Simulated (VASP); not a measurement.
# SrB3 (Pm-3m) in VASP: notebook

The runs below take SrB3 through single point, relaxation of cell and atoms, with PBE.

Everything below comes from runs of VASP 6.6.1. Logs are shortened: lines on timing, memory, paths and dates and some standing lists are left out, and cuts for length are marked.

## Step 1: The cell of the first run

It takes space group Pm-3m (No. 221, cubic). Conventional cell: a = 3.836 Å, b = 3.836 Å, c = 3.836 Å, α = 90.00°, β = 90.00°, γ = 90.00°. Within 3.6 Å of Sr (site symmetry m-3m) lie 12 B at 2.71 Å. B (site symmetry 4/mmm) has 4 Sr at 2.71 Å and 8 B at 2.71 Å within 3.6 Å.

The cell was built from a structure type or drawn by symmetry, and may not be a known phase.

## Step 2: Single point, PBE

The input, INCAR:

```
ALGO = Normal
EDIFF = 1E-6
ENCUT = 500
GGA = PE
GGA_COMPAT = False
ISIF = 2
ISMEAR = 0
LASPH = True
LCHARG = False
LREAL = False
LWAVE = False
NBANDS = 18
NELM = 120
PREC = Accurate
SIGMA = 0.1
```

The input, KPOINTS:

```
k-points
0
Gamma
  6 6 6
```

The input, POSCAR:

```
SrB3
1.0
    3.8358332158      0.0000000000      0.0000000000
    0.0000000000      3.8358332158      0.0000000000
    0.0000000000      0.0000000000      3.8358332158
Sr B
1 3
Direct
    0.0000000000      0.0000000000      0.0000000000
    0.0000000000      0.5000000000      0.5000000000
    0.5000000000      0.0000000000      0.5000000000
    0.5000000000      0.5000000000      0.0000000000
```

Potentials or basis: VASP PAW PBE potentials, release 64 (Sr_sv, B).

Launch:

```
cat potpaw_PBE.64/Sr_sv/POTCAR potpaw_PBE.64/B/POTCAR > POTCAR
mpirun -np 1 vasp_std > vasp.out
```

OUTCAR:

```text
EDIFF = 1E-6
   ENCUT = 500
   GGA = PE
   ISIF = 2
   ISMEAR = 0
   LASPH = True
   LREAL = False
   NELM = 120
   PREC = Accurate

 ion  position               nearest neighbor table
   1  0.000  0.000  0.000-   2 2.71   3 2.71   4 2.71   2 2.71   3 2.71   2 2.71   4 2.71   2 2.71
                             3 2.71   4 2.71   3 2.71   4 2.71
   2  0.000  0.500  0.500-   1 2.71   1 2.71   1 2.71   1 2.71
   3  0.500  0.000  0.500-   1 2.71   1 2.71   1 2.71   1 2.71
   4  0.500  0.500  0.000-   1 2.71   1 2.71   1 2.71   1 2.71

  LATTYP: Found a simple cubic cell.
 ALAT       =     3.8358332158

  Lattice vectors:

 A1 = (   3.8358332158,   0.0000000000,   0.0000000000)
 A2 = (   0.0000000000,   3.8358332158,   0.0000000000)
 A3 = (   0.0000000000,   0.0000000000,   3.8358332158)

Analysis of symmetry for initial positions (statically):
=====================================================================
 Subroutine PRICEL returns:
 Original cell was already a primitive cell.

 Routine SETGRP: Setting up the symmetry group for a
 simple cubic supercell.

 Subroutine GETGRP returns: Found 48 space group operations
 (whereof 48 operations were pure point group operations)
 out of a pool of 48 trial point group operations.

The static configuration has the point symmetry O_h .

Analysis of symmetry for dynamics (positions and initial velocities):
=====================================================================
 Subroutine PRICEL returns:
 Original cell was already a primitive cell.

 Routine SETGRP: Setting up the symmetry group for a
 simple cubic supercell.

 Subroutine GETGRP returns: Found 48 space group operations
 (whereof 48 operations were pure point group operations)
 out of a pool of 48 trial point group operations.

The dynamic configuration has the point symmetry O_h .

 Subroutine INISYM returns: Found 48 space group operations
 (whereof 48 operations are pure point group operations),
 and found     1 'primitive' translations

----------------------------------------------------------------------------------------

                                     Primitive cell

  volume of cell :      56.4390

  direct lattice vectors                    reciprocal lattice vectors
     3.835833216  0.000000000  0.000000000     0.260699552  0.000000000  0.000000000
     0.000000000  3.835833216  0.000000000     0.000000000  0.260699552  0.000000000
     0.000000000  0.000000000  3.835833216     0.000000000  0.000000000  0.260699552

  length of vectors
     3.835833216  3.835833216  3.835833216     0.260699552  0.260699552  0.260699552

  position of ions in fractional coordinates (direct lattice)
     0.000000000  0.000000000  0.000000000
     0.000000000  0.500000000  0.500000000
     0.500000000  0.000000000  0.500000000
     0.500000000  0.500000000  0.000000000

  ion indices of the primitive-cell ions
   primitive index   ion index
                 1           1
                 2           2
                 3           3
                 4           4

----------------------------------------------------------------------------------------

 KPOINTS: k-points

Automatic generation of k-mesh.
 Grid dimensions read from file:
 generate k-points for:    6    6    6

 Generating k-lattice:

  Cartesian coordinates                     Fractional coordinates (reciprocal lattice)
     0.043449925  0.000000000  0.000000000     0.166666667  0.000000000  0.000000000
     0.000000000  0.043449925  0.000000000     0.000000000  0.166666667  0.000000000
     0.000000000  0.000000000  0.043449925     0.000000000  0.000000000  0.166666667

  Length of vectors
     0.043449925  0.043449925  0.043449925

  Shift w.r.t. Gamma in fractional coordinates (k-lattice)
     0.000000000  0.000000000  0.000000000

 Subroutine IBZKPT returns following result:
 ===========================================

 Found     20 irreducible k-points:

 Following reciprocal coordinates:
            Coordinates               Weight
  0.000000  0.000000  0.000000      1.000000
  0.166667  0.000000  0.000000      6.000000
  0.333333  0.000000  0.000000      6.000000
  0.500000  0.000000  0.000000      3.000000
  0.166667  0.166667  0.000000     12.000000
  0.333333  0.166667  0.000000     24.000000
[... 12 lines left out ...]
  0.500000  0.500000  0.333333      6.000000
  0.500000  0.500000  0.500000      1.000000
   k-points           NKPTS =     20   k-points in BZ     NKDIM =     20   number of bands    NBANDS=     18
   number of dos      NEDOS =    301   number of ions     NIONS =      4
   total plane-waves  NPLWV =  21952
   dimension x,y,z NGX =    28 NGY =   28 NGZ =   28
   dimension x,y,z NGXF=    56 NGYF=   56 NGZF=   56
   ions per type =               1   3
   NGX,Y,Z   is equivalent  to a cutoff of  12.14, 12.14, 12.14 a.u.
   NGXF,Y,Z  is equivalent  to a cutoff of  24.27, 24.27, 24.27 a.u.
 SYSTEM =  unknown system
   PREC   = accura    normal or accurate (medium, high low for compatibility)
   ISTART =      0    job   : 0-new  1-cont  2-samecut
   ICHARG =      2    charge: 1-file 2-atom 10-const
   ISPIN  =      1    spin polarized calculation?
   LNONCOLLINEAR =      F non collinear calculations
   LSORBIT =      F    spin-orbit coupling
   LASPH  =      T    aspherical Exc in radial PAW
   ENCUT  =  500.0 eV  36.75 Ry    6.06 a.u.   6.99  6.99  6.99*2*pi/ulx,y,z
   NELM   =    120;   NELMIN=  2; NELMDL= -5     # of ELM steps
   EDIFF  = 0.1E-05   stopping-criterion for ELM
   LREAL  =      F    real-space projection
   EDIFFG = 0.1E-04   stopping-criterion for IOM
   NSW    =      0    number of steps for IOM
   IBRION =     -1    ionic relax: 0-MD 1-quasi-New 2-CG
   NFREE  =      0    steps in history (QN), initial steepest desc. (CG)
   ISIF   =      2    stress and relaxation
   ISYM   =      2    0-nonsym 1-usesym 2-fastsym
   POTIM  = 0.5000    time-step for ionic-motion
   TEBEG  =    0.0;   TEEND  =   0.0 temperature during run
   PSTRESS=    0.0 pullay stress
   NELECT =      19.0000    total number of electrons
   NUPDOWN=      -1.0000    fix difference up-down
   EMIN   =  10.00;   EMAX   =-10.00  energy-range for DOS
   EFERMI =   0.00;   METHOD = LEGACY
   ISMEAR =     0;   SIGMA  =   0.10  broadening in eV -4-tet -1-fermi 0-gaus
   EFERMI_NEDOS =   21; number of points for ismear=-14 and -15
   IALGO  =     38    algorithm
   IMIX   =      4    mixing-type and parameters
     AMIX     =   0.40;   BMIX     =  1.00
     AMIX_MAG =   1.60;   BMIX_MAG =  1.00
  volume/ion in A,a.u.               =      14.11        95.22
  Fermi-wavevector in a.u.,A,eV,Ry     =   1.138849  2.152113 17.646458  1.296978
  Thomas-Fermi vector in A             =   2.275554
   LORBIT       =      0    0 simple, 1 ext, 2 COOP (PROOUT), +10 PAW based schemes
   GGA     = PE    functional components
   LHFCALC =     F    Hartree Fock is set to
   AEXX    =    0.0000 exact exchange contribution
   IVDW    =     0    specifies the selected vdW correction
   LEPSILON=     F    determine dielectric tensor
   LRPA    =     F    only Hartree local field effects (RPA)
 non-spin polarized calculation
 Gauss-broadening in eV      SIGMA  =   0.10
  energy-cutoff  :      500.00
  volume of cell :       56.44
 maximum number of plane-waves:      1472
 NGX is ok and might be reduce to    28
   NGX = 13   NGY = 13   NGZ = 13

 number of electron      18.9999998 magnetization

 Free energy of the ion-electron system (eV)
  ---------------------------------------------------
  ext. energy  EPLUGINS =         0.00000000
  ---------------------------------------------------
  free energy    TOTEN  =       -13.86609263 eV

  energy without entropy =      -13.85712059  energy(sigma->0) =      -13.86160661

 E-fermi :   3.1043     XC(G=0): -10.5001

 val. band max:        3.0309380041   @ k =   0.1667   0.0000   0.0000
 cond. band min:       3.1480856166   @ k =   0.3333   0.3333   0.1667
 fundamental gap:      0.1171476126
 Fermi energy:         3.1043191162

 k-point     1 :       0.0000    0.0000    0.0000
  band No.  band energies     occupation
      1     -29.4923      2.00000
      2     -11.7289      2.00000
      3     -11.7289      2.00000
      4     -11.7289      2.00000
      5      -6.1200      2.00000
      6       0.2511      2.00000
[... 10 lines left out ...]
     17       9.6736      0.00000
     18       9.6736      0.00000

 k-point     2 :       0.1667    0.0000    0.0000
  band No.  band energies     occupation
      1     -29.4847      2.00000
      2     -11.9150      2.00000
      3     -11.7078      2.00000
      4     -11.7078      2.00000
      5      -5.7461      2.00000
      6      -0.5578      2.00000
[... 10 lines left out ...]
     17       9.8029      0.00000
     18      10.3482      0.00000

 k-point     3 :       0.3333    0.0000    0.0000
  band No.  band energies     occupation
      1     -29.4693      2.00000
      2     -12.2486      2.00000
      3     -11.6651      2.00000
      4     -11.6651      2.00000
      5      -4.7969      2.00000
      6      -2.0213      2.00000
[... 10 lines left out ...]
     17      10.0957      0.00000
     18      11.1366      0.00000

 k-point     4 :       0.5000    0.0000    0.0000
  band No.  band energies     occupation
      1     -29.4616      2.00000
      2     -12.4004      2.00000
      3     -11.6434      2.00000
      4     -11.6434      2.00000
      5      -3.5661      2.00000
      6      -3.4460      2.00000
[... 291 lines left out ...]
      4     -11.9948      2.00000
      5      -2.9745      2.00000
      6      -1.8851      2.00000
[... 10 lines left out ...]
     17      12.2397      0.00000
     18      12.4078      0.00000

 k-point    19 :       0.5000    0.5000    0.3333
  band No.  band energies     occupation
      1     -29.4099      2.00000
      2     -12.1390      2.00000
      3     -12.1390      2.00000
      4     -11.9797      2.00000
      5      -2.6850      2.00000
      6      -1.8821      2.00000
[... 10 lines left out ...]
     17      11.9505      0.00000
     18      12.7930      0.00000

 k-point    20 :       0.5000    0.5000    0.5000
  band No.  band energies     occupation
      1     -29.4025      2.00000
      2     -12.1062      2.00000
      3     -12.1062      2.00000
      4     -12.1062      2.00000
      5      -2.0621      2.00000
      6      -2.0621      2.00000
[... 10 lines left out ...]
     17      12.1256      0.00000
     18      12.2532      0.00000

------------------------ aborting loop because EDIFF is reached ----------------------------------------

  FORCE on cell =-STRESS in cart. coord.  units (eV):
  Direction    XX          YY          ZZ          XY          YZ          ZX
  --------------------------------------------------------------------------------------
  -------------------------------------------------------------------------------------
  Total        0.1768319      0.1768319      0.1768319      0.0000000      0.0000000     -0.0000000
  in kB        5.0198639      5.0198639      5.0198639      0.0000000      0.0000000     -0.0000000
  external PRESSURE =       5.0198639 kB  Pullay stress =       0.0000000 kB

 VOLUME and BASIS-vectors are now :
 -----------------------------------------------------------------------------
  energy-cutoff  :      500.00
  volume of cell :       56.44
      direct lattice vectors                 reciprocal lattice vectors
     3.835833216  0.000000000  0.000000000     0.260699552  0.000000000  0.000000000
     0.000000000  3.835833216  0.000000000     0.000000000  0.260699552  0.000000000
     0.000000000  0.000000000  3.835833216     0.000000000  0.000000000  0.260699552

 POSITION                                       TOTAL-FORCE (eV/Angst)
 -----------------------------------------------------------------------------------
      0.00000      0.00000      0.00000         0.000000      0.000000      0.000000
      0.00000      1.91792      1.91792         0.000000      0.000000      0.000000
      1.91792      0.00000      1.91792         0.000000      0.000000      0.000000
      1.91792      1.91792      0.00000         0.000000      0.000000      0.000000
 -----------------------------------------------------------------------------------
    total drift:                               -0.000000      0.000000     -0.000000

  FREE ENERGIE OF THE ION-ELECTRON SYSTEM (eV)
  ---------------------------------------------------
  free  energy   TOTEN  =       -13.8660926299 eV

  energy  without entropy=      -13.8571205921  energy(sigma->0) =      -13.86160661
```

Run time: 9.3 s. Hardware: 1 thread of AMD EPYC 9R14 (Zen 4), shared host; peak memory 0.13 GiB.

Results:

```yaml
Free_energy: -13.8661 eV
Pressure: 0.5 GPa
Band_gap_on_the_k_mesh: zero (an odd number of electrons rules out a gap without spin polarisation)
```

## Step 3: Relaxation of cell and atoms, PBE

This run uses another cell than the first one, of 10.83 Å³/atom.

The input, INCAR:

```
SYSTEM = SrB3
PREC = Accurate
ENCUT = 500
EDIFF = 1E-7
ISMEAR = 0
SIGMA = 0.1
LREAL = .FALSE.
LASPH = .TRUE.
NELM = 120
ALGO = Normal
ISIF = 3
LWAVE = .FALSE.
LCHARG = .FALSE.
GGA = PE
IBRION = 2
NSW = 90
EDIFFG = -0.04
GGA_COMPAT = .FALSE.
NELMIN = 4
```

The input, KPOINTS:

```
Automatic mesh
0
G
  6 6 6
  0 0 0
```

The input, POSCAR:

```
SrB3
1.0
    3.5123971600      0.0000000000      0.0000000000
    0.0000000000      3.5123971600      0.0000000000
    0.0000000000      0.0000000000      3.5123971600
Sr B
1 3
Direct
    0.0000000000      0.0000000000      0.0000000000
    0.0000000000      0.5000000000      0.5000000000
    0.5000000000      0.0000000000      0.5000000000
    0.5000000000      0.5000000000      0.0000000000
```

Potentials or basis: VASP PAW PBE potentials, release 64 (Sr_sv, B).

Launch:

```
cat potpaw_PBE.64/Sr_sv/POTCAR potpaw_PBE.64/B/POTCAR > POTCAR
mpirun -np 1 vasp_std > vasp.out
```

Wall time 21 s (1 thread of AMD EPYC 9R14 (Zen 4), shared host); peak memory 0.13 GiB.

The run converged. Its results:

```yaml
Free_energy: -13.8621 eV
Relaxed_volume: 14.21 Å³/atom
Relaxed_cell: a = 3.845 Å, b = 3.845 Å, c = 3.845 Å, α = 90.00°, β = 90.00°, γ = 90.00°
Space_group_after_relaxing_to_0.1_Å: Pm-3m (No. 221)
Energy_gained_by_relaxing: 275.9 meV/atom
Ionic_steps: 3
Pressure_after_relaxing: 0.0 GPa
Band_gap_on_the_k_mesh: zero (an odd number of electrons rules out a gap without spin polarisation)
```

The path:
```
step  energy change (eV)  largest force (eV/Å)  pressure (GPa)  volume (Å³)
   1              0.0000                0.0000           32.11        43.33
   2             -1.0951                0.0000           -1.66        58.42
   3             -1.1035                0.0000            0.02        56.83
```

Final structure:
```yaml
crystal:
  lattice:
    - [3.84478, 0.00000, 0.00000]
    - [0.00000, 3.84478, 0.00000]
    - [0.00000, 0.00000, 3.84478]
  atoms:
    - { symbol: Sr, position: [0.00000, 0.00000, 0.00000] }
    - { symbol: B, position: [0.00000, 0.50000, 0.50000] }
    - { symbol: B, position: [0.50000, 0.00000, 0.50000] }
    - { symbol: B, position: [0.50000, 0.50000, 0.00000] }
```

Levels at points of the mesh, in eV from the Fermi level:
```tsv
k point	band 5	band 6	band 7	band 8	band 9	band 10	band 11	band 12	band 13
(0.00, 0.00, 0.00)	-9.19	-2.85	-2.85	-0.83	-0.83	-0.83	3.09	3.09	3.09
(0.50, 0.00, 0.00)	-6.66	-6.53	-1.47	-1.20	-1.20	-0.37	1.95	1.95	3.17
(0.50, 0.50, 0.00)	-6.63	-4.45	-4.45	-2.93	0.25	0.25	1.59	1.79	2.98
(0.50, 0.50, 0.50)	-5.15	-5.15	-5.15	-3.57	-0.72	-0.72	-0.72	6.05	6.05
```

Caveat: the volume moved by over 15 % at a fixed basis, so the end points are rough.
